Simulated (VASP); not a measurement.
Ir, 6 atoms in the cell. Symmetry: P6_3/mmc, No. 194, hexagonal system. Conventional cell: a = 2.737 Å, b = 2.737 Å, c = 13.407 Å, α = 90.00°, β = 90.00°, γ = 120.00°. Ir (site symmetry -6m2) has 12 Ir at 2.74 Å within 3.6 Å. Within 3.6 Å of Ir (site symmetry 3m) lie 12 Ir at 2.74 Å. This isn't the form of Ir at room conditions, which is fcc.

| Quantity | Value |
| --- | --- |
| Program | VASP 6.6.1 |
| Task | single point |
| Functional | PBE |
| Potentials or basis | VASP PAW PBE potentials, release 64 (Ir) |
| Cutoff | 400 eV |
| k mesh | 21 × 21 × 6 |
| Occupations | methfessel-paxton, width 0.1 eV |
| Spin | no spin polarisation |
| Dipole correction | no |
| Further INCAR settings | ALGO = Normal; EDIFF = 1e-06; NBANDS = 36 |

Potentials or basis: VASP PAW PBE potentials, release 64 (Ir).

Run with:

```sh
$ cat potpaw_PBE.64/Ir/POTCAR > POTCAR
$ mpirun -np 1 vasp_std > vasp.out
```

Hardware: 1 thread of Oxide Virtual Turin-like Processor, with other jobs on the host.

Estimate the wall time of this run.

It took 5.9 min on 1 thread of Oxide Virtual Turin-like Processor, with other jobs on the host, peak memory 0.36 GiB. Counts: scf iterations 14, k points 192.
